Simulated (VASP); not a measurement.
Here is a VASP 6.6.1 calculation.

File INCAR:

```
SYSTEM = Bi2Se3
  ALGO = Normal
  EDIFF = 1E-6
  ENCUT = 500
  GGA = PE
  GGA_COMPAT = .FALSE.
  ISIF = 2
  ISMEAR = 0
  LASPH = .TRUE.
  LCHARG = .FALSE.
  LREAL = .FALSE.
  LWAVE = .FALSE.
  NBANDS = 32
  NELM = 120
  PREC = Accurate
  SIGMA = 0.02
```

KPOINTS

```
k-points
0
G
  12 12 4
  0 0 0
```

File POSCAR:

```
Bi2Se3
1.0
    4.1335170192      0.0000000000      0.0000000000
   -2.0667585096      3.5797307456      0.0000000000
    0.0000000000      0.0000000000     10.8066075826
Bi Se
2 3
Direct
    0.0000000000      0.0000000000      0.6650811740
    0.0000000000      0.0000000000      0.2855281671
    0.6666666667      0.3333333333      0.1380954403
    0.3333333333      0.6666666667      0.8159153536
    0.3333333333      0.6666666667      0.4703809052
```

Potentials or basis: VASP PAW PBE potentials, release 64 (Bi_d, Se).

Launch:

```bash
$ cat potpaw_PBE.64/Bi_d/POTCAR potpaw_PBE.64/Se/POTCAR > POTCAR
$ mpirun -np 1 vasp_std > vasp.out
```

Task: Predict the band gap on the k mesh.

Result: 0.78 eV (least direct gap 0.95 eV).

Task: What does it give for the largest force?

Result: 0.010 eV/Å.

Forces in eV/Å, atoms in the order of the input:
```
Bi   0.000  0.000 -0.010
Bi   0.000  0.000  0.006
Se   0.000  0.000 -0.006
Se   0.000  0.000  0.008
Se   0.000  0.000  0.003
```

Caveat: spin-orbit coupling is left out, which moves the levels of the heavy elements. A k mesh can miss the band edges.

The PBE single point behind this (5 atoms in its input) took 8.6 min on one MPI rank of virtual AMD Turin. The host was shared with other jobs.
